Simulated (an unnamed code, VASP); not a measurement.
## BaAlAgC6N6 in VASP and in the unnamed code

```xyz
15
Lattice="0.0000 5.1650 5.1650 5.1650 0.0000 5.1650 5.1650 5.1650 0.0000" Properties=species:S:1:pos:R:3 pbc="T T T"
Ba    7.7475    7.7475    7.7475
Al    0.0000    0.0000    0.0000
Ag    5.1650    5.1650    5.1650
C     1.8750    5.1650    5.1650
C     5.1650    5.1650    1.8750
C     5.1650    8.4550    5.1650
C     8.4550    5.1650    5.1650
C     5.1650    5.1650    8.4550
C     5.1650    1.8750    5.1650
N     3.0450    5.1650    5.1650
N     5.1650    5.1650    3.0450
N     5.1650    7.2850    5.1650
N     7.2850    5.1650    5.1650
N     5.1650    5.1650    7.2850
N     5.1650    3.0450    5.1650
```

Alike in both runs: task relaxation of cell and atoms; functional PBE; k mesh 4 × 4 × 4; occupations gaussian, width 0.1 eV; no spin polarisation.

```csv
,VASP,unnamed code
version,VASP 6.6.1,unnamed code
potentials or method,"VASP PAW PBE potentials, release 64 (Ba_sv, Al, Ag, C, N), cutoff 600 eV","scalar-relativistic, plane waves, PAW"
valence electrons in the cell,78,86
```

|  | VASP | unnamed code | unnamed code less VASP |
| --- | --- | --- | --- |
| gap on the k mesh at the Fermi level, each at its own relaxed structure (eV) | 1.71 | 1.66 | -0.050 |
| relaxed volume (Å³/atom) | 24.23 | 23.78 | -0.455 |
| relaxed length of the cell vector where the two differ most in proportion (Å) | 8.010 | 7.960 | -0.0505 |

VASP's potentials hold 78 valence electrons a cell and the unnamed code's 86, so a difference there can come from the potentials and not from the codes.

Spin-orbit coupling is off throughout. Noted on VASP's run: the standard files for N, O and F lose accuracy on very short bonds; the volume moved by over 15 %.

How long it took:

- unnamed code: 69 s of wall time on 1 thread of an Intel Xeon Platinum 8581C (Emerald Rapids), started by `dft run input.yaml --threads 1 --pin off --max-ram 2560MiB --backend cpu --events-out ev --progress --plain --runs-dir out`.

Each run was timed once on a shared host, so it is rough. The unnamed code's time covers its whole relaxation, of 8 steps. The unnamed code was a development build. These times show the scale of the cost.
